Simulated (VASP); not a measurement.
Here is a VASP 6.6.1 calculation.

INCAR

```
ALGO = Fast
EDIFF = 1E-6
ENCUT = 520
GGA = PE
ISIF = 2
ISMEAR = -1
LASPH = True
LCHARG = True
LELF = True
LREAL = False
LVHAR = True
LWAVE = False
NBANDS = 10
NELM = 60
PREC = Accurate
SIGMA = 0.05
```

The input KPOINTS:

```
k-points
0
Gamma
  11 11 11
```

The input POSCAR:

```
Rb
1.0
   -2.9545118615      2.9545118615      2.7308451955
    2.9545118615     -2.9545118615      2.7308451955
    2.9545118615      2.9545118615     -2.7308451955
Rb
1
Direct
    0.0000000000      0.0000000000      0.0000000000
```

Potentials or basis: VASP PAW PBE potentials, release 64 (Rb_sv).

The run is started by

```bash
$ cat potpaw_PBE.64/Rb_sv/POTCAR > POTCAR
$ mpirun -np 1 vasp_std > vasp.out
```

What does it give for the pressure?

-0.1 GPa.

Estimate the band gap on the k mesh.

zero (an odd number of electrons rules out a gap without spin polarisation).

Cost: the PBE single point behind this took 62 s of wall time on one MPI rank of Intel Xeon Platinum 8559C (Emerald Rapids). The host was shared with other jobs, which can slow a run.
